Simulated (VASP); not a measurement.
**WSe2: single point with r2SCAN**

WSe2, a slab with vacuum:

```xyz
3
Lattice="3.3179 0.0000 0.0000 -1.6590 2.8734 0.0000 0.0000 0.0000 16.6581" Properties=species:S:1:pos:R:3 pbc="T T T"
W     0.0000    0.0000    0.0000
Se    0.0000    1.6890    1.4656
Se    0.0000    1.9156   14.9959
```

This cell differs from its parent crystal: atom 2 (Se) moved +0.300 Å towards its neighbour atom 1 (W) at 2.536 Å.

- Program: VASP 6.6.1
- Task: single point
- Functional: r2SCAN
- Potentials or basis: VASP PAW PBE potentials, release 64 (W_sv, Se)
- Cutoff: 520 eV
- k mesh: 12 × 12 × 2
- Occupations: gaussian, width 0.05 eV
- Spin: no spin polarisation

```yaml
Largest_force: 6.303 eV/Å
Band_gap_on_the_k_mesh: 1.03 eV (least direct gap 1.37 eV)
```

Forces on the atoms (eV/Å):
```
W    0.000 -3.852 -4.527
Se   0.000  3.855  4.986
Se   0.000 -0.003 -0.459
```

Levels at points of the mesh, in eV from the valence-band top:
| k point | band 11 | band 12 | band 13 | band 14 | band 15 | band 16 |
| --- | --- | --- | --- | --- | --- | --- |
| (0.00, 0.00, 0.00) | -2.21 | -1.45 | 0.00 | 2.19 | 2.66 | 3.56 |
| (0.50, 0.00, 0.00) | -2.26 | -1.76 | -0.75 | 2.10 | 2.59 | 3.55 |
| (0.00, 0.50, 0.00) | -2.43 | -1.56 | -1.56 | 1.94 | 2.44 | 4.00 |
| (0.00, 0.00, 0.50) | -2.21 | -1.45 | 0.00 | 2.19 | 2.66 | 3.56 |
| (0.50, 0.00, 0.50) | -2.26 | -1.76 | -0.75 | 2.10 | 2.59 | 3.55 |
| (0.00, 0.50, 0.50) | -2.43 | -1.56 | -1.56 | 1.94 | 2.44 | 4.00 |

Wall time 15 min on 1 thread of AMD EPYC 7R13 Processor (Zen 3), on a shared host, peak memory 0.49 GiB.

Caveat: the cell differs from its parent crystal (atom 2 (Se) moved +0.300 Å towards its neighbour atom 1 (W) at 2.536 Å); there is no dipole correction, which matters where the two faces differ; the PAW data sets were made with another functional, which shifts forces and pressure a little; spin-orbit coupling is left out, which moves the levels of the heavy elements.
